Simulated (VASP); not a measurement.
A run of VASP 6.6.1:

INCAR

```
SYSTEM = PbS
PREC = Accurate ; ENCUT = 520
EDIFF = 1E-6 ; ISMEAR = 0
SIGMA = 0.01 ; LREAL = .False.
LASPH = .True. ; NELM = 60
ALGO = Normal ; ISIF = 2
LWAVE = .False. ; LCHARG = .False.
NBANDS = 28
```

Contents of KPOINTS:

```
Automatic mesh
0
Gamma
  2 2 2
  0 0 0
```

Contents of POSCAR:

```
PbS
1.0
    2.9546766125     -2.9689065328      0.2885572983
    2.9546766125      2.9689065328      0.2885572983
   -0.5836033582      0.0000000000      5.9261748063
Pb S
2 2
Direct
    0.7499848290      0.7499848290      0.7500022824
    0.2500151710      0.2500151710      0.2499977176
    0.2500755424      0.2500755424      0.7500279570
    0.7499244576      0.7499244576      0.2499720430
```

Potentials or basis: VASP PAW LDA potentials, release 64 (Pb_d, S).

Run with:

```sh
$ cat potpaw_LDA.64/Pb_d/POTCAR potpaw_LDA.64/S/POTCAR > POTCAR
$ mpirun -np 1 vasp_std > vasp.out
```

Hardware: 1 thread of Intel(R) Xeon(R) Platinum 8375C CPU @ 2.90GHz (Ice Lake) (shared host).

Q: How long does it take, and how much memory?

A: Run time: 13 s on 1 thread of Intel(R) Xeon(R) Platinum 8375C CPU @ 2.90GHz (Ice Lake), with other jobs on the host, peak memory 0.18 GiB. Counts: scf iterations 13, k points 6.
